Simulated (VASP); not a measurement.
# Ta (Im-3m) in VASP: further runs

Ta is run at these levels: LDA; tasks: relaxation of cell and atoms, single point.

Everything below comes from runs of VASP 6.6.1. Logs are shortened: lines on timing, memory, paths and dates and some standing lists are left out, and cuts for length are marked.

## (1) The cell of the first run

It takes space group Im-3m (No. 229, cubic). The conventional cell has a = 3.303 Å, b = 3.303 Å, c = 3.303 Å, α = 90.00°, β = 90.00°, γ = 90.00°. Ta (site symmetry m-3m) has 14 Ta at 2.86 to 3.30 Å within 3.8 Å.

## (2) Relaxation of cell and atoms, LDA

File INCAR:

```
PREC = Accurate
ENCUT = 500
EDIFF = 1E-7
ISMEAR = -1
SIGMA = 0.05
LREAL = False
LASPH = True
NELM = 120
ALGO = Normal
ISIF = 3
LWAVE = False
LCHARG = False
GGA = CA
IBRION = 2
NSW = 100
EDIFFG = -0.002
GGA_COMPAT = False
NELMIN = 4
```

File KPOINTS:

```
Automatic mesh
0
Gamma
  14 14 14
```

File POSCAR:

```
Ta
1.0
   -1.6512800000      1.6512800000      1.6512800000
    1.6512800000     -1.6512800000      1.6512800000
    1.6512800000      1.6512800000     -1.6512800000
Ta
1
Direct
    0.0000000000      0.0000000000      0.0000000000
```

Potentials or basis: VASP PAW LDA potentials, release 64 (Ta_pv).

The run is started by

```bash
> cat potpaw_LDA.64/Ta_pv/POTCAR > POTCAR
> mpirun -np 1 vasp_std > vasp.out
```

OUTCAR:

```text
PREC = Accurate
   ENCUT = 500
   EDIFF = 1E-7
   ISMEAR = -1
   LREAL = False
   LASPH = True
   NELM = 120
   ISIF = 3
   GGA = CA
   IBRION = 2
   NSW = 100
   EDIFFG = -0.002
   NELMIN = 4

 ion  position               nearest neighbor table
   1  0.000  0.000  0.000-

  LATTYP: Found a body centered cubic cell.
 ALAT       =     3.3025600000

  Lattice vectors:

 A1 = (  -1.6512800000,   1.6512800000,   1.6512800000)
 A2 = (   1.6512800000,  -1.6512800000,   1.6512800000)
 A3 = (   1.6512800000,   1.6512800000,  -1.6512800000)

Analysis of symmetry for initial positions (statically):
=====================================================================
 Subroutine PRICEL returns:
 Original cell was already a primitive cell.

 Routine SETGRP: Setting up the symmetry group for a
 body centered cubic supercell.

 Subroutine GETGRP returns: Found 48 space group operations
 (whereof 48 operations were pure point group operations)
 out of a pool of 48 trial point group operations.

The static configuration has the point symmetry O_h .

Analysis of symmetry for dynamics (positions and initial velocities):
=====================================================================
 Subroutine PRICEL returns:
 Original cell was already a primitive cell.

 Routine SETGRP: Setting up the symmetry group for a
 body centered cubic supercell.

 Subroutine GETGRP returns: Found 48 space group operations
 (whereof 48 operations were pure point group operations)
 out of a pool of 48 trial point group operations.

The dynamic configuration has the point symmetry O_h .

 Subroutine INISYM returns: Found 48 space group operations
 (whereof 48 operations are pure point group operations),
 and found     1 'primitive' translations

----------------------------------------------------------------------------------------

                                     Primitive cell

  volume of cell :      18.0104

  direct lattice vectors                    reciprocal lattice vectors
    -1.651280000  1.651280000  1.651280000     0.000000000  0.302795407  0.302795407
     1.651280000 -1.651280000  1.651280000     0.302795407  0.000000000  0.302795407
     1.651280000  1.651280000 -1.651280000     0.302795407  0.302795407  0.000000000

  length of vectors
     2.860100858  2.860100858  2.860100858     0.428217371  0.428217371  0.428217371

  position of ions in fractional coordinates (direct lattice)
     0.000000000  0.000000000  0.000000000

  ion indices of the primitive-cell ions
   primitive index   ion index
                 1           1

----------------------------------------------------------------------------------------

 KPOINTS: Automatic mesh

Automatic generation of k-mesh.
 Grid dimensions read from file:
 generate k-points for:   14   14   14

 Generating k-lattice:

  Cartesian coordinates                     Fractional coordinates (reciprocal lattice)
     0.000000000  0.021628243  0.021628243     0.071428571  0.000000000  0.000000000
     0.021628243  0.000000000  0.021628243     0.000000000  0.071428571  0.000000000
     0.021628243  0.021628243  0.000000000     0.000000000  0.000000000  0.071428571

  Length of vectors
     0.030586955  0.030586955  0.030586955

  Shift w.r.t. Gamma in fractional coordinates (k-lattice)
     0.000000000  0.000000000  0.000000000

 Subroutine IBZKPT returns following result:
 ===========================================

 Found    104 irreducible k-points:

 Following reciprocal coordinates:
            Coordinates               Weight
  0.000000  0.000000  0.000000      1.000000
  0.071429  0.000000  0.000000     12.000000
  0.142857  0.000000  0.000000     12.000000
  0.214286  0.000000  0.000000     12.000000
  0.285714  0.000000  0.000000     12.000000
  0.357143  0.000000  0.000000     12.000000
[... 16 lines left out ...]
  0.285714  0.285714  0.000000     24.000000
  0.357143  0.285714  0.000000     24.000000
 [... further k-points ...]
   k-points           NKPTS =    104   k-points in BZ     NKDIM =    104   number of bands    NBANDS=      9
   number of dos      NEDOS =    301   number of ions     NIONS =      1
   total plane-waves  NPLWV =  13824
   dimension x,y,z NGX =    24 NGY =   24 NGZ =   24
   dimension x,y,z NGXF=    48 NGYF=   48 NGZF=   48
   ions per type =               1
   NGX,Y,Z   is equivalent  to a cutoff of  13.95, 13.95, 13.95 a.u.
   NGXF,Y,Z  is equivalent  to a cutoff of  27.90, 27.90, 27.90 a.u.
 SYSTEM =  unknown system
   PREC   = accura    normal or accurate (medium, high low for compatibility)
   ISTART =      0    job   : 0-new  1-cont  2-samecut
   ICHARG =      2    charge: 1-file 2-atom 10-const
   ISPIN  =      1    spin polarized calculation?
   LNONCOLLINEAR =      F non collinear calculations
   LSORBIT =      F    spin-orbit coupling
   LASPH  =      T    aspherical Exc in radial PAW
   ENCUT  =  500.0 eV  36.75 Ry    6.06 a.u.   5.21  5.21  5.21*2*pi/ulx,y,z
   NELM   =    120;   NELMIN=  4; NELMDL= -5     # of ELM steps
   EDIFF  = 0.1E-06   stopping-criterion for ELM
   LREAL  =      F    real-space projection
   EDIFFG = -.2E-02   stopping-criterion for IOM
   NSW    =    100    number of steps for IOM
   IBRION =      2    ionic relax: 0-MD 1-quasi-New 2-CG
   NFREE  =      1    steps in history (QN), initial steepest desc. (CG)
   ISIF   =      3    stress and relaxation
   ISYM   =      2    0-nonsym 1-usesym 2-fastsym
   POTIM  = 0.5000    time-step for ionic-motion
   TEBEG  =    0.0;   TEEND  =   0.0 temperature during run
   PSTRESS=    0.0 pullay stress
   NELECT =      11.0000    total number of electrons
   NUPDOWN=      -1.0000    fix difference up-down
   EMIN   =  10.00;   EMAX   =-10.00  energy-range for DOS
   EFERMI =   0.00;   METHOD = LEGACY
   ISMEAR =    -1;   SIGMA  =   0.05  broadening in eV -4-tet -1-fermi 0-gaus
   EFERMI_NEDOS =   21; number of points for ismear=-14 and -15
   IALGO  =     38    algorithm
   IMIX   =      4    mixing-type and parameters
     AMIX     =   0.40;   BMIX     =  1.00
     AMIX_MAG =   1.60;   BMIX_MAG =  1.00
  volume/ion in A,a.u.               =      18.01       121.54
  Fermi-wavevector in a.u.,A,eV,Ry     =   1.388988  2.624806 26.249534  1.929286
  Thomas-Fermi vector in A             =   2.513061
   LORBIT       =      0    0 simple, 1 ext, 2 COOP (PROOUT), +10 PAW based schemes
   GGA     = CA    functional components
   LHFCALC =     F    Hartree Fock is set to
   AEXX    =    0.0000 exact exchange contribution
   IVDW    =     0    specifies the selected vdW correction
   LEPSILON=     F    determine dielectric tensor
   LRPA    =     F    only Hartree local field effects (RPA)
 conjugate gradient relaxation of ions
 non-spin polarized calculation
  energy-cutoff  :      500.00
  volume of cell :       18.01
 maximum number of plane-waves:       472
 NGX is ok and might be reduce to    24

--------------------------------------- Ionic step        1  -------------------------------------------

 number of electron      11.0000002 magnetization

 Free energy of the ion-electron system (eV)
  ---------------------------------------------------
  ext. energy  EPLUGINS =         0.00000000
  ---------------------------------------------------
  free energy    TOTEN  =       -12.81838816 eV

  energy without entropy =      -12.80925182  energy(sigma->0) =      -12.81381999

------------------------ aborting loop because EDIFF is reached ----------------------------------------

  FORCE on cell =-STRESS in cart. coord.  units (eV):
  Direction    XX          YY          ZZ          XY          YZ          ZX
  --------------------------------------------------------------------------------------
  -------------------------------------------------------------------------------------
  Total       -0.9094621     -0.9094621     -0.9094621     -0.0000000      0.0000000     -0.0000000
  in kB      -80.9045674    -80.9045674    -80.9045674     -0.0000000      0.0000000     -0.0000000
  external PRESSURE =     -80.9045674 kB  Pullay stress =       0.0000000 kB

 VOLUME and BASIS-vectors are now :
 -----------------------------------------------------------------------------
  energy-cutoff  :      500.00
  volume of cell :       18.01
      direct lattice vectors                 reciprocal lattice vectors
    -1.651280000  1.651280000  1.651280000     0.000000000  0.302795407  0.302795407
     1.651280000 -1.651280000  1.651280000     0.302795407  0.000000000  0.302795407
     1.651280000  1.651280000 -1.651280000     0.302795407  0.302795407  0.000000000
[... 176 lines left out ...]
 POSITION                                       TOTAL-FORCE (eV/Angst)
 -----------------------------------------------------------------------------------
      0.00000      0.00000      3.26097         0.000000     -0.000000     -0.000000
 -----------------------------------------------------------------------------------
    total drift:                               -0.000000      0.000000      0.000000

  FREE ENERGIE OF THE ION-ELECTRON SYSTEM (eV)
  ---------------------------------------------------
  free  energy   TOTEN  =       -12.8363635235 eV

  energy  without entropy=      -12.8267892627  energy(sigma->0) =      -12.83157639

--------------------------------------- Ionic step        7  -------------------------------------------

 number of electron      11.0000000 magnetization

 Free energy of the ion-electron system (eV)
  ---------------------------------------------------
  ext. energy  EPLUGINS =         0.00000000
  ---------------------------------------------------
  free energy    TOTEN  =       -12.83637927 eV

  energy without entropy =      -12.82679364  energy(sigma->0) =      -12.83158645

 E-fermi :   5.7099     XC(G=0): -12.9975

 val. band max:        5.6973253496   @ k =   0.3571   0.2143  -0.0000
 cond. band min:       5.7381938690   @ k =  -0.3571   0.3571   0.0714
 fundamental gap:      0.0408685195
 Fermi energy:         5.7098852537

 k-point     1 :       0.0000    0.0000    0.0000
  band No.  band energies     occupation
      1     -27.0225      2.00000
      2     -27.0225      2.00000
      3     -27.0225      2.00000
      4      -2.2587      2.00000
      5       6.3931      0.00000
      6       6.3931      0.00000
      7       6.3931      0.00000
      8       9.7946      0.00000
      9       9.7946      0.00000

 k-point     2 :       0.0714    0.0000    0.0000
  band No.  band energies     occupation
      1     -27.0964      2.00000
      2     -27.0449      2.00000
      3     -27.0229      2.00000
      4      -2.0182      2.00000
      5       6.2386      0.00005
      6       6.3486      0.00001
      7       6.6291      0.00000
      8       9.5479      0.00000
      9       9.7952      0.00000
[... 253 lines left out ...]
 k-point    24 :       0.3571    0.2857    0.0000
  band No.  band energies     occupation
      1     -28.0667      2.00000
      2     -27.8593      2.00000
      3     -27.1933      2.00000
      4       3.0397      2.00000
      5       4.4459      2.00000
      6       5.0813      1.99999
      7      10.0566      0.00000
      8      10.6694      0.00000
      9      15.1106      0.00000

 [... further k-points ...]

------------------------ aborting loop because EDIFF is reached ----------------------------------------

  FORCE on cell =-STRESS in cart. coord.  units (eV):
  Direction    XX          YY          ZZ          XY          YZ          ZX
  --------------------------------------------------------------------------------------
  -------------------------------------------------------------------------------------
  Total       -0.0001251     -0.0001251     -0.0001251      0.0000000     -0.0000000      0.0000000
  in kB       -0.0115755     -0.0115755     -0.0115755      0.0000000     -0.0000000      0.0000000
  external PRESSURE =      -0.0115755 kB  Pullay stress =       0.0000000 kB

 VOLUME and BASIS-vectors are now :
 -----------------------------------------------------------------------------
  energy-cutoff  :      500.00
  volume of cell :       17.32
      direct lattice vectors                 reciprocal lattice vectors
    -1.629864474  1.629864474  1.629864474     0.000000000  0.306773973  0.306773973
     1.629864474 -1.629864474  1.629864474     0.306773973  0.000000000  0.306773973
     1.629864474  1.629864474 -1.629864474     0.306773973  0.306773973  0.000000000

 POSITION                                       TOTAL-FORCE (eV/Angst)
 -----------------------------------------------------------------------------------
      0.00000      0.00000      0.00000         0.000000      0.000000     -0.000000
 -----------------------------------------------------------------------------------
    total drift:                               -0.000000      0.000000     -0.000000

  FREE ENERGIE OF THE ION-ELECTRON SYSTEM (eV)
  ---------------------------------------------------
  free  energy   TOTEN  =       -12.8363792664 eV

  energy  without entropy=      -12.8267936365  energy(sigma->0) =      -12.83158645

 reached required accuracy - stopping structural energy minimisation
```

It took 43 s on 1 thread of Intel Xeon 8481C, shared host; peak memory 0.15 GiB.

What came out:

| Property | Result |
| --- | --- |
| Free energy | -12.8364 eV |
| Relaxed volume | 17.32 Å³/atom |
| Relaxed cell | a = 2.823 Å, b = 2.823 Å, c = 2.823 Å, α = 109.47°, β = 109.47°, γ = 109.47° |
| Space group after relaxing (to 0.1 Å) | Im-3m (No. 229) |
| Energy gained by relaxing | 18.0 meV/atom |
| Ionic steps | 7 |
| Pressure after relaxing | 0.0 GPa |
| Band gap on the k mesh | zero (an odd number of electrons rules out a gap without spin polarisation) |

Step by step:
```tsv
step	energy change (eV)	largest force (eV/Å)	pressure (GPa)	volume (Å³)
1	0.0000	0.0000	-8.09	18.01
2	0.0970	0.0000	25.20	15.74
3	-0.0180	0.0000	-0.30	17.34
4	-0.0180	0.0000	-0.03	17.32
5	-0.0180	0.0000	0.14	17.31
6	-0.0180	0.0000	-0.25	17.34
7	-0.0180	0.0000	0.00	17.32
```

Final structure:
```yaml
crystal:
  lattice:
    - [-1.62986, 1.62986, 1.62986]
    - [1.62986, -1.62986, 1.62986]
    - [1.62986, 1.62986, -1.62986]
  atoms:
    - { symbol: Ta, position: [0.00000, 0.00000, 0.00000] }
```

Levels at points of the mesh, in eV from the Fermi level:
```
           k point  band 1  band 2  band 3  band 4  band 5  band 6  band 7  band 8  band 9
(0.00, 0.00, 0.00)  -32.73  -32.73  -32.73   -7.97    0.68    0.68    0.68    4.08    4.08
(0.50, 0.00, 0.00)  -34.09  -33.17  -32.74   -4.53   -1.69    1.95    3.99    5.05    8.15
(0.50, 0.50, 0.50)  -33.67  -33.67  -33.67   -4.04   -4.04    7.12    7.12    7.12    9.14
```

Caveat: spin-orbit coupling is left out, which moves the levels of the heavy elements.

## (3) Single point, LDA

This run uses another cell than the first one, of 17.25 Å³/atom.

File INCAR:

```
SYSTEM = Ta
PREC = Accurate
ENCUT = 500
EDIFF = 1E-6
ISMEAR = -1
SIGMA = 0.05
LREAL = .FALSE.
LASPH = .TRUE.
NELM = 120
ALGO = Normal
ISIF = 2
LWAVE = .FALSE.
LCHARG = .FALSE.
GGA = CA
NBANDS = 12
GGA_COMPAT = .FALSE.
```

File KPOINTS:

```
Automatic mesh
0
G
  14 14 14
  0 0 0
```

File POSCAR:

```
Ta
1.0
   -1.6277543238      1.6277543238      1.6277543238
    1.6277543238     -1.6277543238      1.6277543238
    1.6277543238      1.6277543238     -1.6277543238
Ta
1
Direct
    0.0000000000      0.0000000000      0.0000000000
```

Potentials or basis: VASP PAW LDA potentials, release 64 (Ta_pv).

The run is started by

```bash
> cat potpaw_LDA.64/Ta_pv/POTCAR > POTCAR
> mpirun -np 1 vasp_std > vasp.out
```

Run time: 11 s. Hardware: 1 thread of Intel Xeon 8481C, shared host; peak memory 0.14 GiB.

The run converged. Its results:

| Property | Result |
| --- | --- |
| Free energy | -12.8359 eV |
| Pressure | 0.9 GPa |
| Band gap on the k mesh | zero (an odd number of electrons rules out a gap without spin polarisation) |

Levels at points of the mesh, in eV from the Fermi level:
| k point | band 2 | band 3 | band 4 | band 5 | band 6 | band 7 | band 8 | band 9 |
| --- | --- | --- | --- | --- | --- | --- | --- | --- |
| (0.00, 0.00, 0.00) | -32.72 | -32.72 | -7.98 | 0.68 | 0.68 | 0.68 | 4.10 | 4.10 |
| (0.50, 0.00, 0.00) | -33.16 | -32.73 | -4.55 | -1.70 | 1.97 | 4.01 | 5.07 | 8.19 |
| (0.50, 0.50, 0.50) | -33.67 | -33.67 | -4.06 | -4.06 | 7.16 | 7.16 | 7.16 | 9.17 |

Caveat: spin-orbit coupling is left out, which moves the levels of the heavy elements.

The gap in the log of VASP goes by the Fermi energy; the results here count the filled bands.